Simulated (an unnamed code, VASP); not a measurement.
One calculation of SiO2, two programs

```
Si O
1.0
     4.92937    0.00000    0.00000
    -2.46468    4.26896    0.00000
     0.00000    0.00000    5.41370
Si O
3 6
Direct
  0.46973 0.00000 0.66667
  0.00000 0.46973 0.33333
  0.53027 0.53027 0.00000
  0.41354 0.26758 0.78558
  0.73242 0.14596 0.45225
  0.85404 0.58646 0.11891
  0.26758 0.41354 0.21442
  0.14596 0.73242 0.54775
  0.58646 0.85404 0.88109
```

Alike in both runs: task relaxation of the atoms; functional LDA; k mesh 5 × 5 × 4; no spin polarisation.

|  | VASP | unnamed code |
| --- | --- | --- |
| version | VASP 6.6.1 | unnamed code |
| potentials or method | VASP PAW LDA potentials, release 64 (Si, O) | scalar-relativistic, plane waves, PAW |
| plane-wave cutoff (eV) | 520 | 420 |
| occupations | gaussian, width 0.01 eV | fixed |
| valence electrons in the cell | 48 | 48 |

|  | VASP | unnamed code | unnamed code less VASP |
| --- | --- | --- | --- |
| gap on the k mesh at the Fermi level, each at its own relaxed structure (eV) | 5.72 | 5.73 | +0.007 |

LDA's correlation is that of Perdew and Zunger in VASP and of Perdew and Wang (1992) in the unnamed code. The unnamed code's warnings: stress scf threshold loose.

How long it took:

- unnamed code: 6.2 s of wall time on 4 threads of an Intel Xeon Platinum 8488C (Sapphire Rapids), started by `dft run input.yaml --threads 4 --pin off --max-ram 16384MiB --backend cpu --events-out ev --progress --plain --runs-dir out`.

Each run was timed once on a host shared with other jobs, which can slow it. The unnamed code's time covers its whole relaxation, of 6 steps. The unnamed code was a development build. These times show the scale of the cost.
